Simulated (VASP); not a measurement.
# Ga3Sb3H8 in VASP: single point with PBE

Aim: the single point of Ga3Sb3H8 with PBE.

All numbers are computed with VASP 6.6.1; they aren't measurements. Logs are shortened: lines on timing, memory, paths and dates and some standing lists are left out, and cuts for length are marked.

**1. The cell of the first run**

The cell holds a wire or tube with vacuum around it, 14 atoms: a = 16.200 Å, b = 15.900 Å, c = 4.394 Å, α = 90.00°, β = 90.00°, γ = 90.00°.

**2. Single point, PBE**

INCAR

```
SYSTEM = Ga3Sb3H8
PREC     = Accurate       ! precision mode
ENCUT    = 520            ! plane-wave cutoff, eV
EDIFF    = 1E-6           ! SCF threshold, eV
ISMEAR   = 0              ! smearing method
SIGMA    = 0.05           ! smearing width, eV
LREAL    = .False.        ! projectors in reciprocal space
LASPH    = .True.         ! aspherical terms in the spheres
NELM     = 100            ! most SCF steps
ALGO     = Normal         ! electronic algorithm
ISIF     = 2              ! what is computed and relaxed
LWAVE    = .False.        ! write WAVECAR
LCHARG   = .False.        ! write CHGCAR
GGA      = PE             ! functional
NBANDS   = 44             ! bands
```

KPOINTS

```
Automatic mesh
0
Gamma
  1 1 12
  0 0 0
```

POSCAR

```
Ga3Sb3H8
1.0
   16.2000000000      0.0000000000      0.0000000000
    0.0000000000     15.9000000000      0.0000000000
    0.0000000000      0.0000000000      4.3938492981
Ga Sb H
3 3 8
Direct
    0.5000000000      0.5463091597      0.0000000000
    0.3643873673      0.3509053463      0.5000000000
    0.6356126327      0.3509053463      0.5000000000
    0.5000000000      0.6440110665      0.5000000000
    0.6356126327      0.4486072530      0.0000000000
    0.3643873673      0.4486072530      0.0000000000
    0.4138142498      0.7061034539      0.5000000000
    0.5861857502      0.7061034539      0.5000000000
    0.4435169743      0.2938965461      0.5000000000
    0.2852577604      0.2938965461      0.5000000000
    0.7217983829      0.5106996404      0.0000000000
    0.5564830257      0.2938965461      0.5000000000
    0.7147422396      0.2938965461      0.5000000000
    0.2782016171      0.5106996404      0.0000000000
```

Potentials or basis: VASP PAW PBE potentials, release 64 (Ga_d, Sb, H).

Started as:

```
$ cat potpaw_PBE.64/Ga_d/POTCAR potpaw_PBE.64/Sb/POTCAR potpaw_PBE.64/H/POTCAR > POTCAR
$ mpirun -np 1 vasp_std > vasp.out
```

OUTCAR:

```text
SYSTEM = Ga3Sb3H8
   PREC = Accurate
   ENCUT = 520
   EDIFF = 1E-6
   ISMEAR = 0
   LREAL = .False.
   LASPH = .True.
   NELM = 100
   ISIF = 2
   GGA = PE

 ion  position               nearest neighbor table
   1  0.500  0.546  0.000-   5 2.69   6 2.69   4 2.69   4 2.69
   2  0.364  0.351  0.500-  10 1.57   9 1.57   6 2.69   6 2.69
   3  0.636  0.351  0.500-  13 1.57  12 1.57   5 2.69   5 2.69
   4  0.500  0.644  0.500-   7 1.71   8 1.71   1 2.69   1 2.69
   5  0.636  0.449  0.000-  11 1.71   3 2.69   3 2.69   1 2.69
   6  0.364  0.449  0.000-  14 1.71   2 2.69   2 2.69   1 2.69
   7  0.414  0.706  0.500-   4 1.71
   8  0.586  0.706  0.500-   4 1.71
   9  0.444  0.294  0.500-   2 1.57
  10  0.285  0.294  0.500-   2 1.57
  11  0.722  0.511  0.000-   5 1.71
  12  0.556  0.294  0.500-   3 1.57
  13  0.715  0.294  0.500-   3 1.57
  14  0.278  0.511  0.000-   6 1.71

  LATTYP: Found a simple orthorhombic cell.
 ALAT       =     4.3938492981
 B/A-ratio  =     3.6186948894
 C/A-ratio  =     3.6869721515

  Lattice vectors:

 A1 = (   0.0000000000,   0.0000000000,  -4.3938492981)
 A2 = (   0.0000000000,  15.9000000000,   0.0000000000)
 A3 = (  16.2000000000,   0.0000000000,   0.0000000000)

Analysis of symmetry for initial positions (statically):
=====================================================================
 Subroutine PRICEL returns:
 Original cell was already a primitive cell.

 Routine SETGRP: Setting up the symmetry group for a
 simple orthorhombic supercell.

 Subroutine GETGRP returns: Found  4 space group operations
 (whereof  4 operations were pure point group operations)
 out of a pool of  8 trial point group operations.

The static configuration has the point symmetry C_2v.

Analysis of symmetry for dynamics (positions and initial velocities):
=====================================================================
 Subroutine PRICEL returns:
 Original cell was already a primitive cell.

 Routine SETGRP: Setting up the symmetry group for a
 simple orthorhombic supercell.

 Subroutine GETGRP returns: Found  4 space group operations
 (whereof  4 operations were pure point group operations)
 out of a pool of  8 trial point group operations.

The dynamic configuration has the point symmetry C_2v.

 Subroutine INISYM returns: Found  4 space group operations
 (whereof  4 operations are pure point group operations),
 and found     1 'primitive' translations

----------------------------------------------------------------------------------------

                                     Primitive cell

  volume of cell :    1131.7677

  direct lattice vectors                    reciprocal lattice vectors
    16.200000000  0.000000000  0.000000000     0.061728395  0.000000000  0.000000000
     0.000000000 15.900000000  0.000000000     0.000000000  0.062893082  0.000000000
     0.000000000  0.000000000  4.393849298     0.000000000  0.000000000  0.227590874

  length of vectors
    16.200000000 15.900000000  4.393849298     0.061728395  0.062893082  0.227590874

  position of ions in fractional coordinates (direct lattice)
     0.500000000  0.546309160  0.000000000
     0.364387367  0.350905346  0.500000000
     0.635612633  0.350905346  0.500000000
     0.500000000  0.644011066  0.500000000
     0.635612633  0.448607253  0.000000000
     0.364387367  0.448607253  0.000000000
     0.413814250  0.706103454  0.500000000
     0.586185750  0.706103454  0.500000000
     0.443516974  0.293896546  0.500000000
     0.285257760  0.293896546  0.500000000
     0.721798383  0.510699640  0.000000000
     0.556483026  0.293896546  0.500000000
     0.714742240  0.293896546  0.500000000
     0.278201617  0.510699640  0.000000000

  ion indices of the primitive-cell ions
   primitive index   ion index
                 1           1
                 2           2
                 3           3
                 4           4
                 5           5
                 6           6
                 7           7
                 8           8
                 9           9
                10          10
                11          11
                12          12
                13          13
                14          14

----------------------------------------------------------------------------------------

 KPOINTS: Automatic mesh

Automatic generation of k-mesh.
 Grid dimensions read from file:
 generate k-points for:    1    1   12

 Generating k-lattice:

  Cartesian coordinates                     Fractional coordinates (reciprocal lattice)
     0.061728395  0.000000000  0.000000000     1.000000000  0.000000000  0.000000000
     0.000000000  0.062893082  0.000000000     0.000000000  1.000000000  0.000000000
     0.000000000  0.000000000  0.018965906     0.000000000  0.000000000  0.083333333

  Length of vectors
     0.061728395  0.062893082  0.018965906

  Shift w.r.t. Gamma in fractional coordinates (k-lattice)
     0.000000000  0.000000000  0.000000000

 Subroutine IBZKPT returns following result:
 ===========================================

 Found      7 irreducible k-points:

 Following reciprocal coordinates:
            Coordinates               Weight
  0.000000  0.000000  0.000000      1.000000
  0.000000  0.000000  0.083333      2.000000
  0.000000  0.000000  0.166667      2.000000
  0.000000  0.000000  0.250000      2.000000
  0.000000  0.000000  0.333333      2.000000
  0.000000  0.000000  0.416667      2.000000
  0.000000  0.000000  0.500000      1.000000
   k-points           NKPTS =      7   k-points in BZ     NKDIM =      7   number of bands    NBANDS=     44
   number of dos      NEDOS =    301   number of ions     NIONS =     14
   total plane-waves  NPLWV = 518400
   dimension x,y,z NGX =   120 NGY =  120 NGZ =   36
   dimension x,y,z NGXF=   240 NGYF=  240 NGZF=   72
   ions per type =               3   3   8
   NGX,Y,Z   is equivalent  to a cutoff of  12.31, 12.55, 13.62 a.u.
   NGXF,Y,Z  is equivalent  to a cutoff of  24.63, 25.09, 27.24 a.u.
 SYSTEM =  Ga3Sb3H8
   PREC   = accura    normal or accurate (medium, high low for compatibility)
   ISTART =      0    job   : 0-new  1-cont  2-samecut
   ICHARG =      2    charge: 1-file 2-atom 10-const
   ISPIN  =      1    spin polarized calculation?
   LNONCOLLINEAR =      F non collinear calculations
   LSORBIT =      F    spin-orbit coupling
   LASPH  =      T    aspherical Exc in radial PAW
   ENCUT  =  520.0 eV  38.22 Ry    6.18 a.u.  30.12 29.56  8.17*2*pi/ulx,y,z
   NELM   =    100;   NELMIN=  2; NELMDL= -5     # of ELM steps
   EDIFF  = 0.1E-05   stopping-criterion for ELM
   LREAL  =      F    real-space projection
   EDIFFG = 0.1E-04   stopping-criterion for IOM
   NSW    =      0    number of steps for IOM
   IBRION =     -1    ionic relax: 0-MD 1-quasi-New 2-CG
   NFREE  =      0    steps in history (QN), initial steepest desc. (CG)
   ISIF   =      2    stress and relaxation
   ISYM   =      2    0-nonsym 1-usesym 2-fastsym
   POTIM  = 0.5000    time-step for ionic-motion
   TEBEG  =    0.0;   TEEND  =   0.0 temperature during run
   PSTRESS=    0.0 pullay stress
   NELECT =      62.0000    total number of electrons
   NUPDOWN=      -1.0000    fix difference up-down
   EMIN   =  10.00;   EMAX   =-10.00  energy-range for DOS
   EFERMI =   0.00;   METHOD = LEGACY
   ISMEAR =     0;   SIGMA  =   0.05  broadening in eV -4-tet -1-fermi 0-gaus
   EFERMI_NEDOS =   21; number of points for ismear=-14 and -15
   IALGO  =     38    algorithm
   IMIX   =      4    mixing-type and parameters
     AMIX     =   0.40;   BMIX     =  1.00
     AMIX_MAG =   1.60;   BMIX_MAG =  1.00
  volume/ion in A,a.u.               =      80.84       545.54
  Fermi-wavevector in a.u.,A,eV,Ry     =   0.621755  1.174948  5.259739  0.386580
  Thomas-Fermi vector in A             =   1.681372
   LORBIT       =      0    0 simple, 1 ext, 2 COOP (PROOUT), +10 PAW based schemes
   GGA     = PE    functional components
   LHFCALC =     F    Hartree Fock is set to
   AEXX    =    0.0000 exact exchange contribution
   IVDW    =     0    specifies the selected vdW correction
   LEPSILON=     F    determine dielectric tensor
   LRPA    =     F    only Hartree local field effects (RPA)
 non-spin polarized calculation
 Gauss-broadening in eV      SIGMA  =   0.05
  energy-cutoff  :      520.00
  volume of cell :     1131.77
 maximum number of plane-waves:     30508
   NGX = 61   NGY = 59   NGZ = 17

 number of electron      61.9999986 magnetization

 Free energy of the ion-electron system (eV)
  ---------------------------------------------------
  ext. energy  EPLUGINS =         0.00000000
  ---------------------------------------------------
  free energy    TOTEN  =       -45.33111534 eV

  energy without entropy =      -45.33111534  energy(sigma->0) =      -45.33111534

 E-fermi :  -3.5612     XC(G=0):  -2.4602

 val. band max:       -3.7993414252   @ k =   0.0000   0.0000   0.0000
 cond. band min:      -2.0623133652   @ k =   0.0000   0.0000   0.0000
 fundamental gap:      1.7370280600
 Fermi energy:        -3.5612157792

 k-point     1 :       0.0000    0.0000    0.0000
  band No.  band energies     occupation
      1     -18.3927      2.00000
      2     -18.3849      2.00000
      3     -18.3399      2.00000
      4     -18.3168      2.00000
      5     -18.3109      2.00000
      6     -17.0867      2.00000
[... 35 lines left out ...]
     42       1.2653      0.00000
     43       1.3111      0.00000
[... 234 lines left out ...]
      2     -18.3703      2.00000
      3     -18.3386      2.00000
      4     -18.3210      2.00000
      5     -18.3083      2.00000
      6     -17.0636      2.00000
[... 35 lines left out ...]
     42       1.8050      0.00000
     43       2.0533      0.00000
 [bands above 43 left out]

------------------------ aborting loop because EDIFF is reached ----------------------------------------

  FORCE on cell =-STRESS in cart. coord.  units (eV):
  Direction    XX          YY          ZZ          XY          YZ          ZX
  --------------------------------------------------------------------------------------
  -------------------------------------------------------------------------------------
  Total        0.5565083     -0.8313789      0.8898401      0.0000000      0.0000000      0.0000000
  in kB        0.7878163     -1.1769345      1.2596945      0.0000000      0.0000000      0.0000000
  external PRESSURE =       0.2901921 kB  Pullay stress =       0.0000000 kB

 VOLUME and BASIS-vectors are now :
 -----------------------------------------------------------------------------
  energy-cutoff  :      520.00
  volume of cell :     1131.77
      direct lattice vectors                 reciprocal lattice vectors
    16.200000000  0.000000000  0.000000000     0.061728395  0.000000000  0.000000000
     0.000000000 15.900000000  0.000000000     0.000000000  0.062893082  0.000000000
     0.000000000  0.000000000  4.393849298     0.000000000  0.000000000  0.227590874

 POSITION                                       TOTAL-FORCE (eV/Angst)
 -----------------------------------------------------------------------------------
      8.10000      8.68632      0.00000         0.000000     -0.156325     -0.000000
      5.90308      5.57940      2.19692        -0.170733     -0.596682      0.000000
     10.29692      5.57940      2.19692         0.170733     -0.596682      0.000000
      8.10000     10.23978      2.19692         0.000000     -0.717409     -0.000000
     10.29692      7.13286      0.00000        -0.403100     -0.276367     -0.000000
      5.90308      7.13286      0.00000         0.403100     -0.276367     -0.000000
      6.70379     11.22704      2.19692         0.151667      0.369585     -0.000000
      9.49621     11.22704      2.19692        -0.151667      0.369585     -0.000000
      7.18497      4.67296      2.19692        -0.044059      0.392442     -0.000000
      4.62118      4.67296      2.19692        -0.294618      0.319118     -0.000000
     11.69313      8.12012      0.00000        -0.006476      0.228771     -0.000000
      9.01503      4.67296      2.19692         0.044059      0.392442     -0.000000
     11.57882      4.67296      2.19692         0.294618      0.319118     -0.000000
      4.50687      8.12012      0.00000         0.006476      0.228771     -0.000000
 -----------------------------------------------------------------------------------
    total drift:                               -0.000000      0.000581      0.000011

  FREE ENERGIE OF THE ION-ELECTRON SYSTEM (eV)
  ---------------------------------------------------
  free  energy   TOTEN  =       -45.3311153386 eV

  energy  without entropy=      -45.3311153386  energy(sigma->0) =      -45.33111534
```

It took 5.7 min on 1 thread of AMD EPYC 9R45 (Zen 5), shared host; peak memory 1.1 GiB.

What came out:

| Item | Value |
| --- | --- |
| Free energy | -45.3311 eV |
| Largest force | 0.717 eV/Å |
| Band gap on the k mesh | 1.74 eV |

Forces on the atoms (eV/Å):
```
Ga   0.000 -0.156  0.000
Ga  -0.171 -0.597  0.000
Ga   0.171 -0.597  0.000
Sb   0.000 -0.717  0.000
Sb  -0.403 -0.276  0.000
Sb   0.403 -0.276  0.000
H    0.152  0.370  0.000
H   -0.152  0.370  0.000
H   -0.044  0.392  0.000
H   -0.295  0.319  0.000
H   -0.006  0.229  0.000
H    0.044  0.392  0.000
H    0.295  0.319  0.000
H    0.006  0.229  0.000
```

Caveat: spin-orbit coupling is left out, which moves the levels of the heavy elements.
